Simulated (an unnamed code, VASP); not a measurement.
Ir in VASP and in the unnamed code

```
Ir
1.0
     0.00000    1.90609    1.90609
     1.90609    0.00000    1.90609
     1.90609    1.90609    0.00000
Ir
1
Direct
  0.00000 0.00000 0.00000
```

Alike in both runs: task single point; functional LDA; k mesh 14 × 14 × 14; occupations methfessel-paxton of order 1, width 0.1 eV; no spin polarisation.

```csv
,VASP,unnamed code
version,VASP 6.6.1,unnamed code
potentials or method,"VASP PAW LDA potentials, release 64 (Ir), cutoff 520 eV","plane waves (420 eV) with PAW, scalar-relativistic"
valence electrons in the cell,9,17
```

```tsv
	VASP	unnamed code	unnamed code less VASP
pressure (GPa)	2.4	-0.2	-2.62
```

LDA's correlation is that of Perdew and Zunger in VASP and of Perdew and Wang (1992) in the unnamed code. VASP's potentials hold 9 valence electrons a cell and the unnamed code's 17, so a difference there can come from the potentials and not from the codes.

Neither program's run includes spin-orbit coupling.

Time and hardware:

- unnamed code: 0.59 s of wall time on 2 threads of an Arm Neoverse V2, started by `dft run input.yaml --threads 2 --pin off --max-ram 5120MiB --backend cpu --events-out ev --progress --plain --runs-dir out`.

Each time is that of a single run on a shared host, so it is rough. A run may also have computed things that aren't shown. The unnamed code was a development build.
